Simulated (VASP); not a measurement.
# K (Cmcm) in VASP: single point with PBEsol

Aim: the single point of K with PBEsol.

All numbers are computed with VASP 6.6.1; they aren't measurements. Logs are shortened: lines on timing, memory, paths and dates and some standing lists are left out, and cuts for length are marked.

## 1. The cell of the first run

Symmetry: Cmcm, No. 63, orthorhombic system. The conventional cell has a = 4.723 Å, b = 7.842 Å, c = 8.324 Å, α = 90.00°, β = 90.00°, γ = 90.00°.

## 2. Single point, PBEsol

File INCAR:

```
SYSTEM = K
PREC = Accurate ; ENCUT = 520
EDIFF = 1E-7 ; ISMEAR = 0
SIGMA = 0.15 ; LREAL = .FALSE.
LASPH = .TRUE. ; NELM = 80
ALGO = Fast ; ISIF = 2
LWAVE = .FALSE. ; LCHARG = .FALSE.
GGA = PS ; NBANDS = 16
```

File KPOINTS:

```
regular mesh
0
G
  12 12 8
  0 0 0
```

File POSCAR:

```
K
1.0
    2.3617255757     -3.9210388628      0.0000000000
    2.3617255757      3.9210388628      0.0000000000
    0.0000000000      0.0000000000      8.3242694326
K
2
Direct
    0.8206130200      0.1793869800      0.2500000000
    0.1793869800      0.8206130200      0.7500000000
```

Potentials or basis: VASP PAW PBE potentials, release 64 (K_sv).

On the command line:

```console
cat potpaw_PBE.64/K_sv/POTCAR > POTCAR
mpirun -np 1 vasp_std > vasp.out
```

OUTCAR:

```text
SYSTEM = K
   PREC = Accurate
   ENCUT = 520
   EDIFF = 1E-7
   ISMEAR = 0
   LREAL = .FALSE.
   LASPH = .TRUE.
   NELM = 80
   ISIF = 2
   GGA = PS

 ion  position               nearest neighbor table
   1  0.821  0.179  0.250-
   2  0.179  0.821  0.750-

  LATTYP: Found a base centered orthorhombic cell.
 ALAT       =     4.7234511514
 B/A-ratio  =     1.6602432150
 C/A-ratio  =     1.7623278331

  Lattice vectors:

 A1 = (   2.3617255757,  -3.9210388628,   0.0000000000)
 A2 = (   2.3617255757,   3.9210388628,   0.0000000000)
 A3 = (   0.0000000000,   0.0000000000,   8.3242694326)

Analysis of symmetry for initial positions (statically):
=====================================================================
 Subroutine PRICEL returns:
 Original cell was already a primitive cell.

 Routine SETGRP: Setting up the symmetry group for a
 base centered orthorhombic supercell.

 Subroutine GETGRP returns: Found  8 space group operations
 (whereof  4 operations were pure point group operations)
 out of a pool of  8 trial point group operations.

The static configuration has the point symmetry C_2h.
 The point group associated with its full space group is D_2h.

Analysis of symmetry for dynamics (positions and initial velocities):
=====================================================================
 Subroutine PRICEL returns:
 Original cell was already a primitive cell.

 Routine SETGRP: Setting up the symmetry group for a
 base centered orthorhombic supercell.

 Subroutine GETGRP returns: Found  8 space group operations
 (whereof  4 operations were pure point group operations)
 out of a pool of  8 trial point group operations.

The dynamic configuration has the point symmetry C_2h.
 The point group associated with its full space group is D_2h.

 Subroutine INISYM returns: Found  8 space group operations
 (whereof  4 operations are pure point group operations),
 and found     1 'primitive' translations

----------------------------------------------------------------------------------------

                                     Primitive cell

  volume of cell :     154.1724

  direct lattice vectors                    reciprocal lattice vectors
     2.361725576 -3.921038863  0.000000000     0.211709610 -0.127517226  0.000000000
     2.361725576  3.921038863  0.000000000     0.211709610  0.127517226  0.000000000
     0.000000000  0.000000000  8.324269433     0.000000000  0.000000000  0.120130662

  length of vectors
     4.577367525  4.577367525  8.324269433     0.247146924  0.247146924  0.120130662

  position of ions in fractional coordinates (direct lattice)
     0.820613020  0.179386980  0.250000000
     0.179386980  0.820613020  0.750000000

  ion indices of the primitive-cell ions
   primitive index   ion index
                 1           1
                 2           2

----------------------------------------------------------------------------------------

 KPOINTS: regular mesh

Automatic generation of k-mesh.
 Grid dimensions read from file:
 generate k-points for:   12   12    8

 Generating k-lattice:

  Cartesian coordinates                     Fractional coordinates (reciprocal lattice)
     0.017642467 -0.010626436  0.000000000     0.083333333  0.000000000  0.000000000
     0.017642467  0.010626436  0.000000000     0.000000000  0.083333333  0.000000000
     0.000000000  0.000000000  0.015016333     0.000000000  0.000000000  0.125000000

  Length of vectors
     0.020595577  0.020595577  0.015016333

  Shift w.r.t. Gamma in fractional coordinates (k-lattice)
     0.000000000  0.000000000  0.000000000

 Subroutine IBZKPT returns following result:
 ===========================================

 Found    215 irreducible k-points:

 Following reciprocal coordinates:
            Coordinates               Weight
  0.000000  0.000000  0.000000      1.000000
  0.083333  0.000000  0.000000      4.000000
  0.166667  0.000000  0.000000      4.000000
  0.250000 -0.000000  0.000000      4.000000
  0.333333 -0.000000  0.000000      4.000000
  0.416667 -0.000000  0.000000      4.000000
[... 16 lines left out ...]
  0.500000  0.166667  0.000000      4.000000
 -0.416667  0.166667  0.000000      4.000000
 [... further k-points ...]
   k-points           NKPTS =    215   k-points in BZ     NKDIM =    215   number of bands    NBANDS=     16
   number of dos      NEDOS =    301   number of ions     NIONS =      2
   total plane-waves  NPLWV =  82944
   dimension x,y,z NGX =    36 NGY =   36 NGZ =   64
   dimension x,y,z NGXF=    72 NGYF=   72 NGZF=  128
   ions per type =               2
   NGX,Y,Z   is equivalent  to a cutoff of  13.07, 13.07, 12.78 a.u.
   NGXF,Y,Z  is equivalent  to a cutoff of  26.15, 26.15, 25.56 a.u.
 SYSTEM =  K
   PREC   = accura    normal or accurate (medium, high low for compatibility)
   ISTART =      0    job   : 0-new  1-cont  2-samecut
   ICHARG =      2    charge: 1-file 2-atom 10-const
   ISPIN  =      1    spin polarized calculation?
   LNONCOLLINEAR =      F non collinear calculations
   LSORBIT =      F    spin-orbit coupling
   LASPH  =      T    aspherical Exc in radial PAW
   ENCUT  =  520.0 eV  38.22 Ry    6.18 a.u.   8.51  8.51 15.48*2*pi/ulx,y,z
   NELM   =     80;   NELMIN=  2; NELMDL= -5     # of ELM steps
   EDIFF  = 0.1E-06   stopping-criterion for ELM
   LREAL  =      F    real-space projection
   EDIFFG = 0.1E-05   stopping-criterion for IOM
   NSW    =      0    number of steps for IOM
   IBRION =     -1    ionic relax: 0-MD 1-quasi-New 2-CG
   NFREE  =      0    steps in history (QN), initial steepest desc. (CG)
   ISIF   =      2    stress and relaxation
   ISYM   =      2    0-nonsym 1-usesym 2-fastsym
   POTIM  = 0.5000    time-step for ionic-motion
   TEBEG  =    0.0;   TEEND  =   0.0 temperature during run
   PSTRESS=    0.0 pullay stress
   NELECT =      18.0000    total number of electrons
   NUPDOWN=      -1.0000    fix difference up-down
   EMIN   =  10.00;   EMAX   =-10.00  energy-range for DOS
   EFERMI =   0.00;   METHOD = LEGACY
   ISMEAR =     0;   SIGMA  =   0.15  broadening in eV -4-tet -1-fermi 0-gaus
   EFERMI_NEDOS =   21; number of points for ismear=-14 and -15
   IALGO  =     68    algorithm
   IMIX   =      4    mixing-type and parameters
     AMIX     =   0.40;   BMIX     =  1.00
     AMIX_MAG =   1.60;   BMIX_MAG =  1.00
  volume/ion in A,a.u.               =      77.09       520.20
  Fermi-wavevector in a.u.,A,eV,Ry     =   0.800135  1.512036  8.710674  0.640216
  Thomas-Fermi vector in A             =   1.907373
   LORBIT       =      0    0 simple, 1 ext, 2 COOP (PROOUT), +10 PAW based schemes
   GGA     = PS    functional components
   LHFCALC =     F    Hartree Fock is set to
   AEXX    =    0.0000 exact exchange contribution
   IVDW    =     0    specifies the selected vdW correction
   LEPSILON=     F    determine dielectric tensor
   LRPA    =     F    only Hartree local field effects (RPA)
 non-spin polarized calculation
 RMM-DIIS sequential band-by-band and
 Gauss-broadening in eV      SIGMA  =   0.15
  energy-cutoff  :      520.00
  volume of cell :      154.17
 maximum number of plane-waves:      4181
 NGX is ok and might be reduce to    36

 number of electron      17.9999999 magnetization

 Free energy of the ion-electron system (eV)
  ---------------------------------------------------
  ext. energy  EPLUGINS =         0.00000000
  ---------------------------------------------------
  free energy    TOTEN  =        -2.24967392 eV

  energy without entropy =       -2.23116618  energy(sigma->0) =       -2.24042005

 E-fermi :  -0.2593     XC(G=0):  -5.5796

 val. band max:       -0.2602875274   @ k =   0.5000   0.0833   0.0000
 cond. band min:      -0.2479971934   @ k =   0.0000   0.0000   0.0000
 fundamental gap:      0.0122903340
 Fermi energy:        -0.2593175059

 k-point     1 :       0.0000    0.0000    0.0000
  band No.  band energies     occupation
      1     -32.2934      2.00000
      2     -32.2916      2.00000
      3     -15.8497      2.00000
      4     -15.8108      2.00000
      5     -15.8076      2.00000
      6     -15.8075      2.00000
[... 8 lines left out ...]
     15       4.1419      0.00000
     16       4.3436      0.00000

 k-point     2 :       0.0833    0.0000    0.0000
  band No.  band energies     occupation
      1     -32.2932      2.00000
      2     -32.2914      2.00000
      3     -15.8485      2.00000
      4     -15.8141      2.00000
      5     -15.8093      2.00000
      6     -15.8090      2.00000
[... 8 lines left out ...]
     15       4.1504      0.00000
     16       4.3930      0.00000

 k-point     3 :       0.1667    0.0000    0.0000
  band No.  band energies     occupation
      1     -32.2925      2.00000
      2     -32.2910      2.00000
      3     -15.8451      2.00000
      4     -15.8246      2.00000
      5     -15.8201      2.00000
      6     -15.8122      2.00000
[... 8 lines left out ...]
     15       4.0123      0.00000
     16       4.2365      0.00000

 k-point     4 :       0.2500   -0.0000    0.0000
  band No.  band energies     occupation
      1     -32.2916      2.00000
      2     -32.2903      2.00000
      3     -15.8400      2.00000
      4     -15.8393      2.00000
      5     -15.8350      2.00000
      6     -15.8158      2.00000
[... 8 lines left out ...]
     15       3.9912      0.00000
     16       4.4027      0.00000
[... 324 lines left out ...]
 k-point    22 :       0.4167    0.1667    0.0000
  band No.  band energies     occupation
      1     -32.2894      2.00000
      2     -32.2890      2.00000
      3     -15.8640      2.00000
      4     -15.8593      2.00000
      5     -15.8329      2.00000
      6     -15.8266      2.00000
[... 8 lines left out ...]
     15       3.3179      0.00000
     16       3.5243      0.00000

 k-point    23 :       0.5000    0.1667    0.0000
  band No.  band energies     occupation
      1     -32.2896      2.00000
      2     -32.2890      2.00000
      3     -15.8631      2.00000
      4     -15.8595      2.00000
      5     -15.8301      2.00000
      6     -15.8270      2.00000
[... 8 lines left out ...]
     15       3.3921      0.00000
     16       3.7714      0.00000

 k-point    24 :      -0.4167    0.1667    0.0000
  band No.  band energies     occupation
      1     -32.2902      2.00000
      2     -32.2893      2.00000
      3     -15.8562      2.00000
      4     -15.8543      2.00000
      5     -15.8321      2.00000
      6     -15.8255      2.00000
[... 8 lines left out ...]
     15       3.5457      0.00000
     16       4.1066      0.00000

 [... further k-points ...]

------------------------ aborting loop because EDIFF is reached ----------------------------------------

  FORCE on cell =-STRESS in cart. coord.  units (eV):
  Direction    XX          YY          ZZ          XY          YZ          ZX
  --------------------------------------------------------------------------------------
  -------------------------------------------------------------------------------------
  Total       -0.1012831     -0.0251981     -0.5682964      0.0000000      0.0000000      0.0000000
  in kB       -1.0525456     -0.2618616     -5.9058009      0.0000000      0.0000000      0.0000000
  external PRESSURE =      -2.4067360 kB  Pullay stress =       0.0000000 kB

 VOLUME and BASIS-vectors are now :
 -----------------------------------------------------------------------------
  energy-cutoff  :      520.00
  volume of cell :      154.17
      direct lattice vectors                 reciprocal lattice vectors
     2.361725576 -3.921038863  0.000000000     0.211709610 -0.127517226  0.000000000
     2.361725576  3.921038863  0.000000000     0.211709610  0.127517226  0.000000000
     0.000000000  0.000000000  8.324269433     0.000000000  0.000000000  0.120130662

 POSITION                                       TOTAL-FORCE (eV/Angst)
 -----------------------------------------------------------------------------------
      2.36173     -2.51427      2.08107         0.000000     -0.000679     -0.000000
      2.36173      2.51427      6.24320         0.000000      0.000679      0.000000
 -----------------------------------------------------------------------------------
    total drift:                               -0.000000     -0.000000      0.000000

  FREE ENERGIE OF THE ION-ELECTRON SYSTEM (eV)
  ---------------------------------------------------
  free  energy   TOTEN  =        -2.2496739214 eV

  energy  without entropy=       -2.2311661782  energy(sigma->0) =       -2.24042005
```

It took 10 min on 1 thread of Intel Xeon 8481C, shared host; peak memory 0.57 GiB.

What came out:

```yaml
Free_energy: -2.2497 eV
Pressure: -0.2 GPa
Band_gap_on_the_k_mesh: zero (bands 9 and 10 overlap by 2.74 eV)
```

Levels at points of the mesh, in eV from the Fermi level:
```csv
k point,band 6,band 7,band 8,band 9,band 10,band 11,band 12,band 13
"(0.00, 0.00, 0.00)",-15.55,-15.55,-15.55,-2.10,0.01,0.27,3.69,4.01
"(0.50, 0.00, 0.00)",-15.56,-15.56,-15.56,0.22,0.32,1.58,1.96,2.05
"(0.50, 0.50, 0.00)",-15.57,-15.56,-15.55,0.34,0.48,1.57,1.92,2.33
"(0.00, 0.00, 0.50)",-15.55,-15.55,-15.55,-1.49,-1.49,2.28,2.28,4.13
"(0.50, 0.00, 0.50)",-15.56,-15.56,-15.56,0.63,0.63,0.85,0.85,2.93
"(0.50, 0.50, 0.50)",-15.57,-15.56,-15.56,0.76,0.76,0.98,0.98,2.98
```

Caveat: the PAW data sets were made with another functional, which shifts forces and pressure a little.
